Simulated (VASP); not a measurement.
System: SiO2, a slab with vacuum.

```
Si O
1.0
     2.67210    0.00000    0.00000
    -1.33605    2.31410    0.00000
     0.00000    0.00000   27.82884
Si O
1 2
Direct
  0.00000 0.00000 0.32341
  0.33333 0.66667 0.35584
  0.66667 0.33333 0.29097
```

Base run:

| Property | Result |
| --- | --- |
| Program | VASP 6.6.1 |
| Functional | r2SCAN |
| Potentials or basis | VASP PAW PBE potentials, release 64 (Si, O) |
| Cutoff | 580 eV |
| k mesh | 9 × 9 × 1 |
| Occupations | gaussian, width 0.01 eV |
| Spin | no spin polarisation |

Its results: band gap on the k mesh 7.94 eV (least direct gap 8.53 eV); largest force 0.016 eV/Å.

Q: The run is repeated on the same cell with these changes: functional from r2SCAN to PBE; cutoff from 580 eV to 520 eV; further incar settings from ALGO = Normal; EDIFF = 1e-06; NBANDS = 15 to ALGO = Normal; EDIFF = 1e-06; NBANDS = 15; NELMDL = -8. What comes out?

A: Band gap on the k mesh 6.98 eV (least direct gap 7.57 eV); largest force 0.592 eV/Å.

Caveats: the PAW data sets were made with another functional, which shifts forces and pressure a little (at least some runs).

A k mesh can miss the band edges.

Wall times with 3 atoms in the input: PBE single point, 49 s; r2SCAN single point, 4.7 min. They ran on one MPI rank of Intel Xeon 8481C. Launch command: `mpirun -np 1 vasp_std > vasp.out`. The times give a sense of scale, and aren't a controlled comparison. The hosts were shared, so the times are rough.
